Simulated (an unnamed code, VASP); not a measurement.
Two plane-wave programs on CdF2

The input POSCAR:

```
CdF2
1.0
    0.0000000000      2.6131800000      2.6535900000
    2.6131800000      0.0000000000      2.6535900000
    2.6131800000      2.6131800000      0.0000000000
Cd F
1 2
Direct
    0.0000000000      0.0000000000      0.0000000000
    0.2500000000      0.2500000000      0.2500000000
    0.7500000000      0.7500000000      0.7500000000
```

Contents of INCAR.step1:

```
SYSTEM = CdF2
PREC = Accurate
ENCUT = 770
ISMEAR = 0
SIGMA = 0.05
LREAL = .FALSE.
LASPH = .TRUE.
NELM = 120
NBANDS = 24
GGA = PE
ALGO = Normal
EDIFF = 1E-5
LWAVE = .TRUE.
LCHARG = .FALSE.
GGA_COMPAT = .FALSE.
```

INCAR.step2

```
SYSTEM = CdF2
PREC = Accurate
ENCUT = 770
EDIFF = 1E-6
ISMEAR = 0
SIGMA = 0.05
LREAL = .FALSE.
LASPH = .TRUE.
NELM = 120
ALGO = Normal
ISIF = 2
LWAVE = .FALSE.
LCHARG = .FALSE.
METAGGA = R2SCAN
LMIXTAU = .TRUE.
NBANDS = 24
ISTART = 1
GGA_COMPAT = .FALSE.
```

The input KPOINTS:

```
Automatic mesh
0
G
  8 8 8
  0 0 0
```

Input for the unnamed code:

```yaml
crystal:
  lattice:
    - [0.0, 2.61318, 2.65359]
    - [2.61318, 0.0, 2.65359]
    - [2.61318, 2.61318, 0.0]
  atoms:
    - { symbol: Cd, position: [0.0, 0.0, 0.0] }
    - { symbol: F, position: [0.25, 0.25, 0.25] }
    - { symbol: F, position: [0.75, 0.75, 0.75] }
basis:
  ecutwfc: 500
kpoints:
  mp_grid: { grid: [8, 8, 8] }
hamiltonian:
  xc: r2scan
scf:
  occupations: { method: gaussian, width: 0.05 }
output:
  forces: true
  stress: true
  eigenvalues: true
```

Change from the starting cell: strain -0.030 along x and y, -0.015 along z, atoms carried along.

Alike in both runs: task single point; functional r2SCAN; k mesh 8 × 8 × 8; occupations gaussian, width 0.05 eV; no spin polarisation.

|  | VASP | unnamed code |
| --- | --- | --- |
| version | VASP 6.6.1 | unnamed code |
| potentials or method | VASP PAW PBE potentials, release 64 (Cd_sv_GW, F) | scalar-relativistic, plane waves, PAW |
| plane-wave cutoff (eV) | 770 | 500 |
| valence electrons in the cell | 34 | 34 |

The unnamed code gave:

- gap on the k mesh at the Fermi level (eV): 4.06
- least direct gap on the mesh (eV): 4.44
- pressure (GPa): 10.3
- traceless stress, the component that is largest in VASP (GPa): -1.24

Question: Estimate VASP's values.

Answer: gap on the k mesh at the Fermi level (eV): 4.06; least direct gap on the mesh (eV): 4.44; pressure (GPa): 9.9; traceless stress, the component that is largest in VASP (GPa): -1.25.

VASP's potentials were made for PBE, not for r2SCAN.

Run times:

- unnamed code: 8 s of wall time on 1 thread (processor not recorded), started by `dft run input.yaml --threads 1 --pin off --max-ram 1228MiB --backend cpu --events-out ev --progress --plain --runs-dir out`.

Each time is that of a single run on a shared host, so it is rough. A time includes anything else that the run computed. The unnamed code was a development build.
